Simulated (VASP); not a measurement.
# AcCuGe: single point with PBEsol

AcCuGe:

```
Ac Cu Ge
1.0
     4.36193    0.00000    0.00000
    -2.18097    3.77755    0.00000
     0.00000    0.00000    4.48436
Ac Cu Ge
1 1 1
Direct
  0.00000 0.00000 0.00000
  0.66667 0.33333 0.50000
  0.33333 0.66667 0.50000
```

| Quantity | Value |
| --- | --- |
| Program | VASP 6.6.1 |
| Task | single point |
| Functional | PBEsol |
| Potentials or basis | VASP PAW PBE potentials, release 64 (Ac, Cu, Ge_d) |
| Cutoff | 520 eV |
| k mesh | 6 × 6 × 4 |
| Occupations | gaussian, width 0.05 eV |
| Spin | no spin polarisation |

The pressure is -4.4 GPa and the band gap on the k mesh is zero (bands 18 and 19 overlap by 0.97 eV).

Stress tensor (GPa, compression positive):
```
-4.22  0.00  0.00
 0.00 -4.22  0.00
 0.00  0.00 -4.80
```

Levels at points of the mesh, in eV from the Fermi level:
```csv
k point,band 16,band 17,band 18,band 19,band 20,band 21
"(0.00, 0.00, 0.00)",-0.14,-0.14,0.00,0.01,0.84,3.78
"(0.50, 0.00, 0.00)",-2.80,-0.67,-0.37,-0.03,2.60,3.55
"(0.00, 0.00, 0.50)",-2.75,0.95,0.95,1.99,1.99,2.03
"(0.50, 0.00, 0.50)",-2.63,-1.57,-1.41,0.36,2.82,4.60
```

It took 22 s on 1 thread of Intel(R) Xeon(R) 6975P-C (Granite Rapids), on a shared host, peak memory 0.22 GiB.

Caveat: the cell stands under tension; the PAW data sets were made with another functional, which shifts forces and pressure a little; spin-orbit coupling is left out, which moves the levels of the heavy elements.
